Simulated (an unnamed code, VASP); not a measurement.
## Two plane-wave programs on Ge

```
Ge
1.0
     2.73518   -6.77598    0.01319
     2.73518    6.77598    0.01319
    -1.03538    0.00000    3.89148
Ge
6
Direct
  0.18968 0.53124 0.95507
  0.81032 0.46876 0.04493
  0.53124 0.18968 0.45507
  0.46876 0.81032 0.54493
  0.94666 0.05334 0.75000
  0.05334 0.94666 0.25000
```

Alike in both runs: functional PBE; k mesh 8 × 8 × 10; occupations gaussian, width 0.02 eV; no spin polarisation.

The unnamed code relaxed the structure, and its values are those at the end. VASP's run is a single point on that final structure, the one shown.

|  | VASP | unnamed code |
| --- | --- | --- |
| version | VASP 6.6.1 | unnamed code |
| potentials or method | VASP PAW PBE potentials, release 64 (Ge_d) | scalar-relativistic, plane waves, PAW |
| plane-wave cutoff (eV) | 500 | 420 |
| valence electrons in the cell | 84 | 84 |

|  | VASP | unnamed code | unnamed code less VASP |
| --- | --- | --- | --- |
| gap on the k mesh at the Fermi level (eV) | 0.35 | 0.35 | -0.002 |
| least direct gap on the mesh (eV) | 0.37 | 0.37 | -0.002 |
| pressure (GPa) | -0.1 | 0.0 | +0.06 |
| rms of the force components (eV/Å) | 0.004 | 0.005 | +0.0004 |
